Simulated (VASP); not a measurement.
# GaS3 (P4/mmm) in VASP: single point with PBE

Aim: the single point of GaS3 with PBE.

Everything below comes from runs of VASP 6.6.1. Logs are shortened: lines on timing, memory, paths and dates and some standing lists are left out, and cuts for length are marked.

## Step 1: The cell of the first run

Symmetry: P4/mmm, No. 123, tetragonal system. The conventional cell has a = 4.543 Å, b = 4.543 Å, c = 3.227 Å, α = 90.00°, β = 90.00°, γ = 90.00°. Ga (site symmetry 4/mmm) has 12 S at 2.79 to 3.21 Å and 2 Ga at 3.23 Å within 3.7 Å. S (site symmetry mmm) has 4 Ga at 2.79 Å and 10 S at 2.79 to 3.23 Å within 3.7 Å. Within 3.7 Å of S (site symmetry 4/mmm) lie 10 S at 2.79 to 3.23 Å and 4 Ga at 3.21 Å.

## Step 2: Single point, PBE

The input, INCAR:

```
SYSTEM = GaS3
ALGO = Normal
EDIFF = 1E-6
ENCUT = 500
GGA = PE
GGA_COMPAT = .FALSE.
ISIF = 2
ISMEAR = 0
LASPH = .TRUE.
LCHARG = .FALSE.
LREAL = .FALSE.
LWAVE = .FALSE.
NBANDS = 24
NELM = 120
PREC = Accurate
SIGMA = 0.1
```

The input, KPOINTS:

```
k-points
0
G
  10 10 14
  0 0 0
```

The input, POSCAR:

```
GaS3
1.0
    4.5432906025      0.0000000000      0.0000000000
    0.0000000000      4.5432906025      0.0000000000
    0.0000000000      0.0000000000      3.2271345552
Ga S
1 3
Direct
    0.0000000000      0.0000000000      0.0000000000
    0.0000000000      0.5000000000      0.5000000000
    0.5000000000      0.0000000000      0.5000000000
    0.5000000000      0.5000000000      0.0000000000
```

Potentials or basis: VASP PAW PBE potentials, release 64 (Ga_d, S).

On the command line:

```bash
cat potpaw_PBE.64/Ga_d/POTCAR potpaw_PBE.64/S/POTCAR > POTCAR
mpirun -np 1 vasp_std > vasp.out
```

OUTCAR:

```text
SYSTEM = GaS3
   EDIFF = 1E-6
   ENCUT = 500
   GGA = PE
   ISIF = 2
   ISMEAR = 0
   LASPH = .TRUE.
   LREAL = .FALSE.
   NELM = 120
   PREC = Accurate

 ion  position               nearest neighbor table
   1  0.000  0.000  0.000-   2 2.79   3 2.79   2 2.79   3 2.79   2 2.79   2 2.79   3 2.79   3 2.79

   2  0.000  0.500  0.500-   1 2.79   4 2.79   1 2.79   4 2.79   1 2.79   1 2.79   4 2.79   4 2.79

   3  0.500  0.000  0.500-   1 2.79   4 2.79   1 2.79   4 2.79   4 2.79   4 2.79   1 2.79   1 2.79

   4  0.500  0.500  0.000-   2 2.79   3 2.79   2 2.79   3 2.79   3 2.79   3 2.79   2 2.79   2 2.79

  LATTYP: Found a simple tetragonal cell.
 ALAT       =     4.5432906025
 C/A-ratio  =     0.7103077565

  Lattice vectors:

 A1 = (   4.5432906025,   0.0000000000,   0.0000000000)
 A2 = (   0.0000000000,   4.5432906025,   0.0000000000)
 A3 = (   0.0000000000,   0.0000000000,   3.2271345552)

Analysis of symmetry for initial positions (statically):
=====================================================================
 Subroutine PRICEL returns:
 Original cell was already a primitive cell.

 Routine SETGRP: Setting up the symmetry group for a
 simple tetragonal supercell.

 Subroutine GETGRP returns: Found 16 space group operations
 (whereof 16 operations were pure point group operations)
 out of a pool of 16 trial point group operations.

The static configuration has the point symmetry D_4h.

Analysis of symmetry for dynamics (positions and initial velocities):
=====================================================================
 Subroutine PRICEL returns:
 Original cell was already a primitive cell.

 Routine SETGRP: Setting up the symmetry group for a
 simple tetragonal supercell.

 Subroutine GETGRP returns: Found 16 space group operations
 (whereof 16 operations were pure point group operations)
 out of a pool of 16 trial point group operations.

The dynamic configuration has the point symmetry D_4h.

 Subroutine INISYM returns: Found 16 space group operations
 (whereof 16 operations are pure point group operations),
 and found     1 'primitive' translations

----------------------------------------------------------------------------------------

                                     Primitive cell

  volume of cell :      66.6129

[... 85 lines left out ...]
   ICHARG =      2    charge: 1-file 2-atom 10-const
   ISPIN  =      1    spin polarized calculation?
   LNONCOLLINEAR =      F non collinear calculations
   LSORBIT =      F    spin-orbit coupling
   LASPH  =      T    aspherical Exc in radial PAW
   ENCUT  =  500.0 eV  36.75 Ry    6.06 a.u.   8.28  8.28  5.88*2*pi/ulx,y,z
   NELM   =    120;   NELMIN=  2; NELMDL= -5     # of ELM steps
   EDIFF  = 0.1E-05   stopping-criterion for ELM
   LREAL  =      F    real-space projection
   EDIFFG = 0.1E-04   stopping-criterion for IOM
   NSW    =      0    number of steps for IOM
   IBRION =     -1    ionic relax: 0-MD 1-quasi-New 2-CG
   NFREE  =      0    steps in history (QN), initial steepest desc. (CG)
   ISIF   =      2    stress and relaxation
   ISYM   =      2    0-nonsym 1-usesym 2-fastsym
   POTIM  = 0.5000    time-step for ionic-motion
   TEBEG  =    0.0;   TEEND  =   0.0 temperature during run
   PSTRESS=    0.0 pullay stress
   NELECT =      31.0000    total number of electrons
   NUPDOWN=      -1.0000    fix difference up-down
   EMIN   =  10.00;   EMAX   =-10.00  energy-range for DOS
   EFERMI =   0.00;   METHOD = LEGACY
   ISMEAR =     0;   SIGMA  =   0.10  broadening in eV -4-tet -1-fermi 0-gaus
   EFERMI_NEDOS =   21; number of points for ismear=-14 and -15
   IALGO  =     38    algorithm
   IMIX   =      4    mixing-type and parameters
     AMIX     =   0.40;   BMIX     =  1.00
     AMIX_MAG =   1.60;   BMIX_MAG =  1.00
  volume/ion in A,a.u.               =      16.65       112.38
  Fermi-wavevector in a.u.,A,eV,Ry     =   1.268653  2.397406 21.898295  1.609479
  Thomas-Fermi vector in A             =   2.401736
   LORBIT       =      0    0 simple, 1 ext, 2 COOP (PROOUT), +10 PAW based schemes
   GGA     = PE    functional components
   LHFCALC =     F    Hartree Fock is set to
   AEXX    =    0.0000 exact exchange contribution
   IVDW    =     0    specifies the selected vdW correction
   LEPSILON=     F    determine dielectric tensor
   LRPA    =     F    only Hartree local field effects (RPA)
 non-spin polarized calculation
 Gauss-broadening in eV      SIGMA  =   0.10
  energy-cutoff  :      500.00
  volume of cell :       66.61
 maximum number of plane-waves:      1711
 NGX is ok and might be reduce to    36

 number of electron      31.0000012 magnetization

 Free energy of the ion-electron system (eV)
  ---------------------------------------------------
  ext. energy  EPLUGINS =         0.00000000
  ---------------------------------------------------
  free energy    TOTEN  =       -13.02487934 eV

  energy without entropy =      -13.01742675  energy(sigma->0) =      -13.02115305

 E-fermi :   6.7847     XC(G=0): -11.0730

 val. band max:        6.7818399100   @ k =   0.4000   0.4000   0.0000
 cond. band min:       6.7886100052   @ k =   0.3000   0.3000   0.5000
 fundamental gap:      0.0067700952
 Fermi energy:         6.7847322964

 k-point     1 :       0.0000    0.0000    0.0000
  band No.  band energies     occupation
      1      -9.0364      2.00000
      2      -8.0168      2.00000
      3      -7.9737      2.00000
      4      -7.8919      2.00000
      5      -7.8819      2.00000
      6      -7.8819      2.00000
[... 637 lines left out ...]
     23      14.7898      0.00000
     24      15.6705      0.00000

 [... further k-points ...]
[... 5 lines left out ...]
  --------------------------------------------------------------------------------------
  -------------------------------------------------------------------------------------
  Total       -0.0315460     -0.0315460     -0.0283560      0.0000000     -0.0000000      0.0000000
  in kB       -0.7587462     -0.7587462     -0.6820198      0.0000000     -0.0000000      0.0000000
  external PRESSURE =      -0.7331707 kB  Pullay stress =       0.0000000 kB

 VOLUME and BASIS-vectors are now :
 -----------------------------------------------------------------------------
  energy-cutoff  :      500.00
  volume of cell :       66.61
      direct lattice vectors                 reciprocal lattice vectors
     4.543290602  0.000000000  0.000000000     0.220104785  0.000000000  0.000000000
     0.000000000  4.543290602  0.000000000     0.000000000  0.220104785  0.000000000
     0.000000000  0.000000000  3.227134555     0.000000000  0.000000000  0.309872422

 POSITION                                       TOTAL-FORCE (eV/Angst)
 -----------------------------------------------------------------------------------
      0.00000      0.00000      0.00000         0.000000      0.000000      0.000000
      0.00000      2.27165      1.61357         0.000000      0.000000      0.000000
      2.27165      0.00000      1.61357         0.000000      0.000000      0.000000
      2.27165      2.27165      0.00000         0.000000      0.000000      0.000000
 -----------------------------------------------------------------------------------
    total drift:                                0.000000      0.000000      0.000000

  FREE ENERGIE OF THE ION-ELECTRON SYSTEM (eV)
  ---------------------------------------------------
  free  energy   TOTEN  =       -13.0248793431 eV

  energy  without entropy=      -13.0174267538  energy(sigma->0) =      -13.02115305
```

OSZICAR:

```text
N       E                     dE             d eps       ncg     rms          rms(c)
DAV:   1     0.216597994129E+03    0.21660E+03   -0.13627E+04  8856   0.162E+03
DAV:   2     0.113176275996E+02   -0.20528E+03   -0.19006E+03  8984   0.409E+02
DAV:   3    -0.124296548798E+02   -0.23747E+02   -0.22820E+02 10008   0.101E+02
DAV:   4    -0.131968522998E+02   -0.76720E+00   -0.76426E+00 10472   0.194E+01
DAV:   5    -0.132201227497E+02   -0.23270E-01   -0.23262E-01 10808   0.315E+00    0.121E+01
DAV:   6    -0.130451502807E+02    0.17497E+00   -0.46093E-01 12112   0.976E+00    0.739E+00
DAV:   7    -0.130312670010E+02    0.13883E-01   -0.12618E-01 12728   0.266E+00    0.247E+00
DAV:   8    -0.130245861087E+02    0.66809E-02   -0.30405E-02 10392   0.121E+00    0.298E-01
DAV:   9    -0.130248803132E+02   -0.29420E-03   -0.48529E-03 10416   0.410E-01    0.187E-01
DAV:  10    -0.130248738846E+02    0.64286E-05   -0.34470E-04 11512   0.116E-01    0.770E-02
DAV:  11    -0.130248773539E+02   -0.34693E-05   -0.75266E-05 10608   0.588E-02    0.252E-02
DAV:  12    -0.130248799163E+02   -0.25624E-05   -0.70601E-06 10160   0.208E-02    0.745E-03
DAV:  13    -0.130248793431E+02    0.57325E-06   -0.12788E-06  7560   0.886E-03
   1 F= -.13024879E+02 E0= -.13021153E+02  d E =-.745259E-02
```

stdout:

```text
POSCAR found type information on POSCAR GaS
 POSCAR found :  2 types and       4 ions
 scaLAPACK will be used
 LDA part: xc-table for (Slater+PW92), standard interpolation
 POSCAR, INCAR and KPOINTS ok, starting setup
 FFT: planning ... GRIDC
 FFT: planning ... GRID_SOFT
 FFT: planning ... GRID
 WAVECAR not read
 entering main loop
```

It took 3.3 min on 1 thread of Intel Xeon 8481C, shared host; peak memory 0.34 GiB.

What came out:

```
Free energy            : -13.0249 eV
Pressure               : -0.1 GPa
Band gap on the k mesh : zero (an odd number of electrons rules out a gap without spin polarisation)
```

Levels at points of the mesh, in eV from the Fermi level:
| k point | band 11 | band 12 | band 13 | band 14 | band 15 | band 16 | band 17 | band 18 | band 19 | band 20 |
| --- | --- | --- | --- | --- | --- | --- | --- | --- | --- | --- |
| (0.00, 0.00, 0.00) | -3.49 | -2.88 | -2.46 | -2.46 | 0.01 | 1.49 | 2.40 | 2.40 | 4.64 | 4.71 |
| (0.50, 0.00, 0.00) | -4.30 | -2.07 | -1.55 | -1.54 | -0.97 | 1.15 | 1.30 | 2.44 | 3.32 | 6.86 |
| (0.50, 0.50, 0.00) | -1.69 | -1.69 | -0.96 | -0.70 | -0.67 | -0.67 | -0.52 | 2.62 | 4.08 | 4.08 |
| (0.00, 0.00, 0.50) | -3.77 | -3.73 | -3.26 | -3.19 | -3.19 | -0.62 | -0.62 | 1.31 | 1.61 | 3.35 |
| (0.50, 0.00, 0.50) | -4.16 | -3.61 | -2.79 | -2.66 | -2.42 | -1.34 | 1.26 | 1.26 | 1.66 | 4.28 |
| (0.50, 0.50, 0.50) | -6.48 | -5.80 | -4.28 | -0.01 | 0.11 | 1.12 | 1.12 | 2.09 | 6.69 | 7.53 |

Caveat: an odd number of electrons without spin polarisation forces a metal; a magnetic or distorted state may lie lower.
